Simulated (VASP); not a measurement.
Set up this calculation in VASP 6.6.1, as the native input.

```
Task                   : single point
Functional             : PBE
Potentials or basis    : VASP PAW PBE potentials, release 64 (Ta_pv)
Cutoff                 : 520 eV
k mesh                 : 14 × 14 × 14
Occupations            : fermi-dirac, width 0.05 eV
Spin                   : no spin polarisation
Dipole correction      : no
Further INCAR settings : ALGO = Normal; EDIFF = 1e-06; NBANDS = 12
```

The structure of Ta lies in POSCAR:

```
Ta
1.0
    0.0000000000      2.1527323736      2.1527323736
    2.1527323736      0.0000000000      2.1527323736
    2.1527323736      2.1527323736      0.0000000000
Ta
1
Direct
    0.0000000000      0.0000000000      0.0000000000
```

This cell differs from its parent crystal: volume scaled by 1.06.

One way to write it, as run:

INCAR

```
SYSTEM = Ta
PREC = Accurate
ENCUT = 520
EDIFF = 1E-6
ISMEAR = -1
SIGMA = 0.05
LREAL = .False.
LASPH = .True.
NELM = 80
ALGO = Normal
ISIF = 2
LWAVE = .False.
LCHARG = .False.
GGA = PE
NBANDS = 12
```

KPOINTS

```
regular mesh
0
Gamma
  14 14 14
  0 0 0
```

Potentials or basis: VASP PAW PBE potentials, release 64 (Ta_pv).

Launch:

```bash
$ cat potpaw_PBE.64/Ta_pv/POTCAR > POTCAR
$ mpirun -np 1 vasp_std > vasp.out
```

Results of the run:

```json
{"Pressure": "-10.0 GPa"}
```

Run time: 30 s on 1 thread of AMD EPYC 7R43 64-Core Processor (Zen 3), on a shared host, peak memory 0.12 GiB.
